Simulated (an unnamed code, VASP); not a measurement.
One calculation of VO2, two programs

```
V O
1.0
     4.50720    0.00000    0.00000
     0.00000    4.50720    0.00000
     0.00000    0.00000    3.04445
V O
2 4
Direct
  0.50000 0.50000 0.50000
  0.00000 0.00000 0.00000
  0.20036 0.79964 0.50000
  0.79964 0.20036 0.50000
  0.70036 0.70036 0.00000
  0.29964 0.29964 0.00000
```

Alike in both runs: task single point; functional BLYP; k mesh 6 × 6 × 9; occupations fermi-dirac, width 0.05 eV; collinear spin.

|  | VASP | unnamed code |
| --- | --- | --- |
| version | VASP 6.6.1 | unnamed code |
| potentials or method | VASP PAW PBE potentials, release 64 (V_sv, O) | unnamed-code PAW |
| plane-wave cutoff (eV) | 600 | 420 |
| valence electrons in the cell | 50 | 50 |

The unnamed code gave:

```
gap on the k mesh at the Fermi level (eV)                     : none
pressure (GPa)                                                : -2.7
traceless stress, the component that is largest in VASP (GPa) : -10.97
rms of the force components (eV/Å)                            : 0.095
net moment per atom (μB)                                      : 0.33
size of the moment on the site where the two differ most (μB) : 0.86
```

Q: What did VASP give for the same quantities?

A: gap on the k mesh at the Fermi level (eV): none; pressure (GPa): -2.0; traceless stress, the component that is largest in VASP (GPa): -10.90; rms of the force components (eV/Å): 0.101; net moment per atom (μB): 0.33; size of the moment on the site where the two differ most (μB): 1.07.

VASP's potentials were made for PBE, not for BLYP. Site moments also hang on the region over which each program counts them. Atom by atom the forces differ by 0.007 eV/Å (rms over components). A gap of «none» marks a metal or a gap that the smearing closes.

Cost of the runs:

|  | VASP | unnamed code |
| --- | --- | --- |
| wall time | not given | 9.5 s |
| run on | 1 core | 2 threads |
| processor | virtual AMD Turin | Arm Neoverse V1 |
| launch command | `mpirun -np 1 vasp_std > vasp.out` | `dft run input.yaml --threads 2 --pin off --max-ram 5120MiB --backend cpu --events-out ev --progress --plain --runs-dir out` |

Each time is that of a single run on a host shared with other jobs, which can slow it. A time includes anything else that the run computed. The unnamed code was a development build.
